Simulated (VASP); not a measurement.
# ZrInSe3 (Cmmm) in VASP: single point with PBE

Aim: the single point of ZrInSe3 with PBE.

Program: VASP 6.6.1. These are calculated values, not measurements. Logs are shortened: lines on timing, memory, paths and dates and some standing lists are left out, and cuts for length are marked.

## Step 1: The cell of the first run

Symmetry: Cmmm, No. 65, orthorhombic system. The conventional cell has a = 5.371 Å, b = 8.218 Å, c = 6.149 Å, α = 90.00°, β = 90.00°, γ = 90.00°. Within 3.5 Å of Zr (site symmetry mmm) lie 2 Se at 2.69 Å and 2 In at 3.07 Å. In (site symmetry mmm) has 6 Se at 2.83 to 2.98 Å and 2 Zr at 3.07 Å within 3.7 Å. Se (site symmetry m2m) has 5 Se at 2.57 to 3.33 Å and 3 In at 2.83 to 2.98 Å within 3.4 Å. Se (site symmetry mmm) has 2 Zr at 2.69 Å and 4 Se at 3.33 Å within 3.5 Å.

The cell was generated, and may not be a known phase.

## Step 2: Single point, PBE

INCAR

```
ALGO = Normal
EDIFF = 1E-6
ENCUT = 500
GGA = PE
GGA_COMPAT = F
ISIF = 2
ISMEAR = 0
LASPH = T
LCHARG = F
LREAL = F
LWAVE = F
NBANDS = 30
NELM = 120
PREC = Accurate
SIGMA = 0.15
```

KPOINTS

```
k-points
0
Gamma
  3 3 2
```

POSCAR

```
ZrInSe3
1.0
    2.6857388403     -4.1088320527      0.0000000000
    2.6857388403      4.1088320527      0.0000000000
    0.0000000000      0.0000000000      6.1486113039
Zr In Se
1 1 3
Direct
    0.0000000000      0.0000000000      0.5000000000
    0.0000000000      0.0000000000      0.0000000000
    0.3439159765      0.6560840235      0.0000000000
    0.6560840235      0.3439159765      0.0000000000
    0.5000000000      0.5000000000      0.5000000000
```

Potentials or basis: VASP PAW PBE potentials, release 64 (Zr_sv, In_d, Se).

Started as:

```console
> cat potpaw_PBE.64/Zr_sv/POTCAR potpaw_PBE.64/In_d/POTCAR potpaw_PBE.64/Se/POTCAR > POTCAR
> mpirun -np 1 vasp_std > vasp.out
```

OUTCAR:

```text
EDIFF = 1E-6
   ENCUT = 500
   GGA = PE
   ISIF = 2
   ISMEAR = 0
   LASPH = T
   LREAL = F
   NELM = 120
   PREC = Accurate

 ion  position               nearest neighbor table
   1  0.000  0.000  0.500-   5 2.69   5 2.69   2 3.07   2 3.07
   2  0.000  0.000  0.000-   3 2.83   4 2.83   4 2.98   3 2.98   4 2.98   3 2.98   1 3.07   1 3.07

   3  0.344  0.656  0.000-   4 2.57   2 2.83   2 2.98   2 2.98
   4  0.656  0.344  0.000-   3 2.57   2 2.83   2 2.98   2 2.98
   5  0.500  0.500  0.500-   1 2.69   1 2.69

  LATTYP: Found a base centered orthorhombic cell.
 ALAT       =     5.3714776806
 B/A-ratio  =     1.5298702879
 C/A-ratio  =     1.1446778093

  Lattice vectors:

 A1 = (   2.6857388403,  -4.1088320527,   0.0000000000)
 A2 = (   2.6857388403,   4.1088320527,   0.0000000000)
 A3 = (   0.0000000000,   0.0000000000,   6.1486113039)

Analysis of symmetry for initial positions (statically):
=====================================================================
 Subroutine PRICEL returns:
 Original cell was already a primitive cell.

 Routine SETGRP: Setting up the symmetry group for a
 base centered orthorhombic supercell.

 Subroutine GETGRP returns: Found  8 space group operations
 (whereof  8 operations were pure point group operations)
 out of a pool of  8 trial point group operations.

The static configuration has the point symmetry D_2h.

Analysis of symmetry for dynamics (positions and initial velocities):
=====================================================================
 Subroutine PRICEL returns:
 Original cell was already a primitive cell.

 Routine SETGRP: Setting up the symmetry group for a
 base centered orthorhombic supercell.

 Subroutine GETGRP returns: Found  8 space group operations
 (whereof  8 operations were pure point group operations)
 out of a pool of  8 trial point group operations.

The dynamic configuration has the point symmetry D_2h.

 Subroutine INISYM returns: Found  8 space group operations
 (whereof  8 operations are pure point group operations),
 and found     1 'primitive' translations

----------------------------------------------------------------------------------------

                                     Primitive cell

  volume of cell :     135.7029

  direct lattice vectors                    reciprocal lattice vectors
     2.685738840 -4.108832053  0.000000000     0.186168511 -0.121689082  0.000000000
     2.685738840  4.108832053  0.000000000     0.186168511  0.121689082  0.000000000
     0.000000000  0.000000000  6.148611304     0.000000000  0.000000000  0.162638350

  length of vectors
     4.908736493  4.908736493  6.148611304     0.222411661  0.222411661  0.162638350

  position of ions in fractional coordinates (direct lattice)
     0.000000000  0.000000000  0.500000000
     0.000000000  0.000000000  0.000000000
     0.343915976  0.656084023  0.000000000
     0.656084023  0.343915976  0.000000000
     0.500000000  0.500000000  0.500000000

  ion indices of the primitive-cell ions
   primitive index   ion index
                 1           1
                 2           2
                 3           3
                 4           4
                 5           5

----------------------------------------------------------------------------------------

 KPOINTS: k-points

Automatic generation of k-mesh.
 Grid dimensions read from file:
 generate k-points for:    3    3    2

 Generating k-lattice:

  Cartesian coordinates                     Fractional coordinates (reciprocal lattice)
     0.062056170 -0.040563027  0.000000000     0.333333333  0.000000000  0.000000000
     0.062056170  0.040563027  0.000000000     0.000000000  0.333333333  0.000000000
     0.000000000  0.000000000  0.081319175     0.000000000  0.000000000  0.500000000

  Length of vectors
     0.074137220  0.074137220  0.081319175

  Shift w.r.t. Gamma in fractional coordinates (k-lattice)
     0.000000000  0.000000000  0.000000000

 Subroutine IBZKPT returns following result:
 ===========================================

 Found      8 irreducible k-points:

 Following reciprocal coordinates:
            Coordinates               Weight
  0.000000  0.000000  0.000000      1.000000
  0.333333 -0.000000  0.000000      4.000000
  0.333333  0.333333  0.000000      2.000000
 -0.333333  0.333333  0.000000      2.000000
  0.000000  0.000000  0.500000      1.000000
  0.333333 -0.000000  0.500000      4.000000
  0.333333  0.333333  0.500000      2.000000
 -0.333333  0.333333  0.500000      2.000000
   k-points           NKPTS =      8   k-points in BZ     NKDIM =      8   number of bands    NBANDS=     30
   number of dos      NEDOS =    301   number of ions     NIONS =      5
   total plane-waves  NPLWV =  62208
   dimension x,y,z NGX =    36 NGY =   36 NGZ =   48
   dimension x,y,z NGXF=    72 NGYF=   72 NGZF=   96
   ions per type =               1   1   3
   NGX,Y,Z   is equivalent  to a cutoff of  12.19, 12.19, 12.98 a.u.
   NGXF,Y,Z  is equivalent  to a cutoff of  24.38, 24.38, 25.96 a.u.
 SYSTEM =  unknown system
   PREC   = accura    normal or accurate (medium, high low for compatibility)
   ISTART =      0    job   : 0-new  1-cont  2-samecut
   ICHARG =      2    charge: 1-file 2-atom 10-const
   ISPIN  =      1    spin polarized calculation?
   LNONCOLLINEAR =      F non collinear calculations
   LSORBIT =      F    spin-orbit coupling
   LASPH  =      T    aspherical Exc in radial PAW
   ENCUT  =  500.0 eV  36.75 Ry    6.06 a.u.   8.95  8.95 11.21*2*pi/ulx,y,z
   NELM   =    120;   NELMIN=  2; NELMDL= -5     # of ELM steps
   EDIFF  = 0.1E-05   stopping-criterion for ELM
   LREAL  =      F    real-space projection
[... 7 lines left out ...]
   TEBEG  =    0.0;   TEEND  =   0.0 temperature during run
   PSTRESS=    0.0 pullay stress
   NELECT =      43.0000    total number of electrons
   NUPDOWN=      -1.0000    fix difference up-down
   EMIN   =  10.00;   EMAX   =-10.00  energy-range for DOS
   EFERMI =   0.00;   METHOD = LEGACY
   ISMEAR =     0;   SIGMA  =   0.15  broadening in eV -4-tet -1-fermi 0-gaus
   EFERMI_NEDOS =   21; number of points for ismear=-14 and -15
   IALGO  =     38    algorithm
   IMIX   =      4    mixing-type and parameters
     AMIX     =   0.40;   BMIX     =  1.00
     AMIX_MAG =   1.60;   BMIX_MAG =  1.00
  volume/ion in A,a.u.               =      27.14       183.15
  Fermi-wavevector in a.u.,A,eV,Ry     =   1.116095  2.109114 16.948349  1.245669
  Thomas-Fermi vector in A             =   2.252706
   LORBIT       =      0    0 simple, 1 ext, 2 COOP (PROOUT), +10 PAW based schemes
   GGA     = PE    functional components
   LHFCALC =     F    Hartree Fock is set to
   AEXX    =    0.0000 exact exchange contribution
   IVDW    =     0    specifies the selected vdW correction
   LEPSILON=     F    determine dielectric tensor
   LRPA    =     F    only Hartree local field effects (RPA)
 non-spin polarized calculation
 Gauss-broadening in eV      SIGMA  =   0.15
  energy-cutoff  :      500.00
  volume of cell :      135.70
 maximum number of plane-waves:      3468
   NGX = 17   NGY = 17   NGZ = 23

 number of electron      43.0000004 magnetization

 Free energy of the ion-electron system (eV)
  ---------------------------------------------------
  ext. energy  EPLUGINS =         0.00000000
  ---------------------------------------------------
  free energy    TOTEN  =       -20.42701485 eV

  energy without entropy =      -20.36766105  energy(sigma->0) =      -20.39733795

 E-fermi :   4.7488     XC(G=0):  -9.4273

 val. band max:        4.7472684409   @ k =  -0.3333   0.3333   0.0000
 cond. band min:       4.9172624627   @ k =   0.0000   0.0000   0.0000
 fundamental gap:      0.1699940218
 Fermi energy:         4.7488149879

 k-point     1 :       0.0000    0.0000    0.0000
  band No.  band energies     occupation
      1     -45.6425      2.00000
      2     -23.8360      2.00000
      3     -23.5153      2.00000
      4     -23.5142      2.00000
      5     -10.0394      2.00000
      6      -9.4092      2.00000
[... 22 lines left out ...]
     29       7.7162      0.00000
     30      11.0385      0.00000

 k-point     2 :       0.3333   -0.0000    0.0000
  band No.  band energies     occupation
      1     -45.6425      2.00000
      2     -23.8374      2.00000
      3     -23.5205      2.00000
      4     -23.5149      2.00000
      5      -9.6541      2.00000
      6      -9.4497      2.00000
[... 22 lines left out ...]
     29       8.2433      0.00000
     30       8.8313      0.00000

 k-point     3 :       0.3333    0.3333    0.0000
  band No.  band energies     occupation
      1     -45.6424      2.00000
      2     -23.8391      2.00000
      3     -23.5212      2.00000
      4     -23.5147      2.00000
      5      -9.6618      2.00000
      6      -9.4082      2.00000
[... 22 lines left out ...]
     29       9.2615      0.00000
     30       9.9691      0.00000

 k-point     4 :      -0.3333    0.3333    0.0000
  band No.  band energies     occupation
      1     -45.6424      2.00000
      2     -23.8393      2.00000
      3     -23.5156      2.00000
      4     -23.5149      2.00000
      5      -9.7381      2.00000
      6      -9.4651      2.00000
[... 22 lines left out ...]
     29       8.5231      0.00000
     30       9.1113      0.00000

 k-point     5 :       0.0000    0.0000    0.5000
  band No.  band energies     occupation
      1     -45.6425      2.00000
      2     -23.8360      2.00000
      3     -23.5184      2.00000
      4     -23.5143      2.00000
      5      -9.9833      2.00000
      6      -9.4067      2.00000
[... 22 lines left out ...]
     29      10.3772      0.00000
     30      11.2187      0.00000

 k-point     6 :       0.3333   -0.0000    0.5000
  band No.  band energies     occupation
      1     -45.6425      2.00000
      2     -23.8375      2.00000
      3     -23.5205      2.00000
      4     -23.5179      2.00000
      5      -9.6170      2.00000
      6      -9.4416      2.00000
[... 22 lines left out ...]
     29       9.3091      0.00000
     30       9.8637      0.00000

 k-point     7 :       0.3333    0.3333    0.5000
  band No.  band energies     occupation
      1     -45.6424      2.00000
      2     -23.8391      2.00000
      3     -23.5212      2.00000
      4     -23.5177      2.00000
      5      -9.6363      2.00000
      6      -9.3926      2.00000
[... 22 lines left out ...]
     29       9.5619      0.00000
     30      10.8098      0.00000

 k-point     8 :      -0.3333    0.3333    0.5000
  band No.  band energies     occupation
      1     -45.6424      2.00000
      2     -23.8394      2.00000
      3     -23.5180      2.00000
      4     -23.5156      2.00000
      5      -9.6999      2.00000
      6      -9.4480      2.00000
[... 22 lines left out ...]
     29       9.0081      0.00000
     30      10.3118      0.00000

------------------------ aborting loop because EDIFF is reached ----------------------------------------

  FORCE on cell =-STRESS in cart. coord.  units (eV):
  Direction    XX          YY          ZZ          XY          YZ          ZX
  --------------------------------------------------------------------------------------
  -------------------------------------------------------------------------------------
  Total       -0.5640468      0.3429307     -0.2634639     -0.0000000      0.0000000      0.0000000
  in kB       -6.6594218      4.0488133     -3.1105880     -0.0000000      0.0000000      0.0000000
  external PRESSURE =      -1.9070655 kB  Pullay stress =       0.0000000 kB

 VOLUME and BASIS-vectors are now :
 -----------------------------------------------------------------------------
  energy-cutoff  :      500.00
  volume of cell :      135.70
      direct lattice vectors                 reciprocal lattice vectors
     2.685738840 -4.108832053  0.000000000     0.186168511 -0.121689082  0.000000000
     2.685738840  4.108832053  0.000000000     0.186168511  0.121689082  0.000000000
     0.000000000  0.000000000  6.148611304     0.000000000  0.000000000  0.162638350

 POSITION                                       TOTAL-FORCE (eV/Angst)
 -----------------------------------------------------------------------------------
      0.00000      0.00000      3.07431         0.000000      0.000000      0.000000
      0.00000      0.00000      0.00000         0.000000      0.000000      0.000000
      2.68574      1.28265      0.00000         0.000000     -0.025579     -0.000000
      2.68574     -1.28265      0.00000         0.000000      0.025579      0.000000
      2.68574      0.00000      3.07431         0.000000      0.000000      0.000000
 -----------------------------------------------------------------------------------
    total drift:                                0.000000     -0.000000     -0.000000

  FREE ENERGIE OF THE ION-ELECTRON SYSTEM (eV)
  ---------------------------------------------------
  free  energy   TOTEN  =       -20.4270148523 eV

  energy  without entropy=      -20.3676610463  energy(sigma->0) =      -20.39733795
```

Run time: 36 s. Hardware: 1 thread of Intel Xeon 8481C, shared host; peak memory 0.25 GiB.

Results:

| Property | Result |
| --- | --- |
| Free energy | -20.4270 eV |
| Pressure | -0.2 GPa |
| Largest force | 0.026 eV/Å |
| Band gap on the k mesh | zero (an odd number of electrons rules out a gap without spin polarisation) |

Forces in eV/Å, atoms in the order of the input:
```
Zr   0.000  0.000  0.000
In   0.000  0.000  0.000
Se   0.000 -0.026  0.000
Se   0.000  0.026  0.000
Se   0.000  0.000  0.000
```

Levels at points of the mesh, in eV from the Fermi level:
| k point | band 18 | band 19 | band 20 | band 21 | band 22 | band 23 | band 24 | band 25 | band 26 | band 27 |
| --- | --- | --- | --- | --- | --- | --- | --- | --- | --- | --- |
| (0.00, 0.00, 0.00) | -1.92 | -1.89 | -1.34 | -0.45 | -0.35 | -0.18 | 0.00 | 0.17 | 0.54 | 1.77 |
| (0.00, 0.00, 0.50) | -2.58 | -2.37 | -1.68 | -1.54 | -0.49 | -0.34 | 0.00 | 0.49 | 0.59 | 1.03 |

Caveat: the k points lie up to 0.51 Å⁻¹ apart, too coarse for converged energies and pressures of a metal; spin-orbit coupling is left out, which moves the levels of the heavy elements; an odd number of electrons without spin polarisation forces a metal; a magnetic or distorted state may lie lower.

The gap in the log of VASP goes by the Fermi energy; the results here count the filled bands.